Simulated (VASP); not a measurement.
Runs of VASP 6.6.1 on GaAs. The structure is that of space group P4/mmm (No. 123), or close to it. The cells are those of the table. 

```tsv
cell	gap on the mesh (eV)	pressure (GPa)
a = 2.699, b = 5.613, c = 2.744 Å, 2 atoms	none	(b)
a = 2.699, b = 5.340, c = 2.744 Å, 2 atoms	none	1.4
a = 2.699, b = 5.286, c = 2.744 Å, 2 atoms	none	2.2
a = 2.699, b = 5.667, c = 2.744 Å, 2 atoms	none	(a)
a = 2.699, b = 5.231, c = 2.744 Å, 2 atoms	none	3.0
```

Alike in all rows: task single point; level PBE; potentials or basis VASP PAW PBE potentials, release 64 (Ga_d, As); no spin polarisation; k mesh 22 × 12 × 22; cutoff (eV) 520; smearing gaussian 0.15 eV.

Question: Estimate the missing entries.

Answer: (a) -1.8; (b) -1.4.

A k mesh can miss the band edges, and the runs leave out spin-orbit coupling on As, Ga.

A gap of «none» marks levels without a gap at the run's occupations.

Cost: 5 timed runs behind this (PBE single point) took 4.8 to 5.4 min of wall time each (median 5.1 min), on one MPI rank of Intel Xeon Platinum 8259CL (Skylake/Cascade Lake) or Intel Xeon Platinum 8488C (Sapphire Rapids). Shared hosts.
